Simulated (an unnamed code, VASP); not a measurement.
## TePb in VASP and in the unnamed code

POSCAR

```
TePb
1.0
    0.0000000000      3.2310000000      3.2310000000
    3.2310000000      0.0000000000      3.2310000000
    3.2310000000      3.2310000000      0.0000000000
Pb Te
1 1
Direct
    0.0000000000      0.0000000000      0.0000000000
    0.5000000000      0.5000000000      0.5000000000
```

INCAR.step1

```
SYSTEM = TePb
PREC = Accurate
ENCUT = 520
EDIFF = 1E-5
ISMEAR = -1
SIGMA = 0.05
LREAL = .FALSE.
LASPH = .TRUE.
NELM = 80
ALGO = Normal
ISIF = 2
LWAVE = .TRUE.
GGA = PE
NBANDS = 17
```

Contents of INCAR.step2:

```
SYSTEM = TePb
PREC = Accurate
ENCUT = 520
EDIFF = 1E-6
ISMEAR = -1
SIGMA = 0.05
LREAL = .FALSE.
LASPH = .TRUE.
NELM = 80
ALGO = Normal
ISIF = 2
LWAVE = .FALSE.
LCHARG = .TRUE.
METAGGA = R2SCAN
LHFCALC = .TRUE.
AEXX = 0.25
LMIXTAU = .TRUE.
PRECFOCK = Normal
LELF = .TRUE.
LVHAR = .TRUE.
ISTART = 1
NBANDS = 17
```

KPOINTS

```
Automatic mesh
0
G
  4 4 4
  0 0 0
```

Contents of input.yaml:

```yaml
crystal:
  lattice:
    - [0.0, 3.231, 3.231]
    - [3.231, 0.0, 3.231]
    - [3.231, 3.231, 0.0]
  atoms:
    - { symbol: Pb, position: [0.0, 0.0, 0.0] }
    - { symbol: Te, position: [0.5, 0.5, 0.5] }
hamiltonian:
  xc: r2scan0
  pseudopotentials: { kind: paw }
kpoints:
  mp_grid: { grid: [4, 4, 4] }
  band_path:
    path:
      - [[0.0, 0.0, 0.0], [0.5, 0.0, 0.5], [0.5, 0.25, 0.75], [0.375, 0.375, 0.75], [0.0, 0.0, 0.0], [0.5, 0.5, 0.5], [0.625, 0.25, 0.625], [0.5, 0.25, 0.75], [0.5, 0.5, 0.5], [0.375, 0.375, 0.75]]
      - [[0.625, 0.25, 0.625], [0.5, 0.0, 0.5]]
    npoints: 4
scf:
  occupations: { method: fermi_dirac, width: 0.05 }
  n_extra_bands: 6
output:
  forces: true
  stress: true
  eigenvalues: true
  fatbands: false
  write_density: true
  write_potential: true
  elf: true
  volumetric_format: npy
```

Alike in both runs: functional r2SCAN0; k mesh 4 × 4 × 4; occupations fermi-dirac, width 0.05 eV; no spin polarisation.

|  | VASP | unnamed code |
| --- | --- | --- |
| version | VASP 6.6.1 | unnamed code |
| potentials or method | VASP PAW PBE potentials, release 64 (Pb_d, Te) | unnamed-code PAW |
| plane-wave cutoff (eV) | 520 | 500 |
| valence electrons in the cell | 20 | 30 |
| task | single point | band structure |

|  | VASP | unnamed code | unnamed code less VASP |
| --- | --- | --- | --- |
| gap on the k mesh at the Fermi level (eV) | 1.94 | 1.91 | -0.027 |
| least direct gap on the mesh (eV) | 1.94 | 1.91 | -0.027 |
| pressure (GPa) | 0.7 | 1.0 | +0.35 |

VASP's potentials were made for PBE, not for r2SCAN0. With one functional, cell and mesh, what is left measures potentials, basis and numerics. VASP's potentials hold 20 valence electrons a cell and the unnamed code's 30, so a difference there can come from the potentials and not from the codes.

The k mesh is coarse, so the values compare programs but aren't converged. Neither program's run includes spin-orbit coupling.

How long it took:

|  | VASP | unnamed code |
| --- | --- | --- |
| wall time | not given | 222 s |
| run on | 1 core | 2 threads |
| processor | Intel Xeon Platinum 8259CL (Skylake/Cascade Lake) | Arm Neoverse V1 |
| launch command | `mpirun -np 1 vasp_std > vasp.out` | `dft run input.yaml --threads 2 --pin off --max-ram 5632MiB --backend cpu --events-out ev --progress --plain --runs-dir out` |

Each time is that of a single run on a host shared with other jobs, which can slow it. A run may also have computed things that aren't shown. The unnamed code was a development build. These times show the scale of the cost.
